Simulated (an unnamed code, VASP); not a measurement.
## WSe2: VASP beside the unnamed code

The input INCAR:

```
SYSTEM = WSe2
  PREC = Accurate
  ENCUT = 520
  EDIFF = 1E-7
  ISMEAR = 0
  SIGMA = 0.05
  LREAL = .False.
  LASPH = .True.
  NELM = 80
  ALGO = Normal
  ISIF = 2
  LWAVE = .False.
  LCHARG = .False.
  GGA = PS
  NBANDS = 49
```

Contents of KPOINTS:

```
Automatic mesh
0
Gamma
  12 12 1
  0 0 0
```

File POSCAR:

```
WSe2
1.0
    3.2709028869      0.0000000000      0.0000000000
   -1.6354514434      2.8326849934      0.0000000000
    0.0000000000      0.0000000000     29.1847510368
W Se
3 6
Direct
    0.6666666667      0.3333333333      0.0000000000
    0.3333333333      0.6666666667      0.7734591570
    0.3333333333      0.6666666667      0.2265408430
    0.3333333333      0.6666666667      0.0563410335
    0.6666666667      0.3333333333      0.8312882791
    0.6666666667      0.3333333333      0.2842751209
    0.3333333333      0.6666666667      0.9436589665
    0.6666666667      0.3333333333      0.7157248791
    0.6666666667      0.3333333333      0.1687117209
```

Input for the unnamed code:

```yaml
crystal:
  lattice:
    - [3.2709028869, 0.0, 0.0]
    - [-1.6354514434, 2.8326849934, 0.0]
    - [0.0, 0.0, 29.1847510368]
  atoms:
    - { symbol: W, position: [0.6666666667, 0.3333333333, 0.0] }
    - { symbol: W, position: [0.3333333333, 0.6666666667, 0.773459157] }
    - { symbol: W, position: [0.3333333333, 0.6666666667, 0.226540843] }
    - { symbol: Se, position: [0.3333333333, 0.6666666667, 0.0563410335] }
    - { symbol: Se, position: [0.6666666667, 0.3333333333, 0.8312882791] }
    - { symbol: Se, position: [0.6666666667, 0.3333333333, 0.2842751209] }
    - { symbol: Se, position: [0.3333333333, 0.6666666667, 0.9436589665] }
    - { symbol: Se, position: [0.6666666667, 0.3333333333, 0.7157248791] }
    - { symbol: Se, position: [0.6666666667, 0.3333333333, 0.1687117209] }
basis:
  ecutwfc: 420
kpoints:
  mp_grid: { grid: [12, 12, 1] }
hamiltonian:
  xc: pbesol
scf:
  occupations: { method: gaussian, width: 0.05 }
output:
  forces: true
  stress: true
  eigenvalues: true
```

Change from the starting cell: mode 22 (247.1 1/cm) frozen in, largest displacement +0.030 Å.

Alike in both runs: task single point; functional PBEsol; k mesh 12 × 12 × 1; occupations gaussian, width 0.05 eV; no spin polarisation.

```csv
,VASP,unnamed code
version,VASP 6.6.1,unnamed code
potentials or method,"VASP PAW PBE potentials, release 64 (W_sv, Se)","scalar-relativistic, plane waves, PAW"
plane-wave cutoff (eV),520,420
valence electrons in the cell,78,138
```

|  | VASP | unnamed code | unnamed code less VASP |
| --- | --- | --- | --- |
| gap on the k mesh at the Fermi level (eV) | 1.24 | 1.24 | +0.004 |
| least direct gap on the mesh (eV) | 1.50 | 1.51 | +0.005 |
| rms of the force components (eV/Å) | 0.180 | 0.174 | -0.0066 |

VASP's potentials were made for PBE, not for PBEsol. Atom by atom the forces differ by 0.029 eV/Å (rms over components). VASP's potentials hold 78 valence electrons a cell and the unnamed code's 138, so a difference there can come from the potentials and not from the codes.

Spin-orbit coupling is off throughout.

Time and hardware:

- unnamed code: 21 s of wall time on 2 threads of an Arm Neoverse V1, started by `dft run input.yaml --threads 2 --pin off --max-ram 5120MiB --backend cpu --events-out ev --progress --plain --runs-dir out`.

Each time is that of a single run on a host shared with other jobs, which can slow it. A time includes anything else that the run computed. The unnamed code was a development build. These times show the scale of the cost.
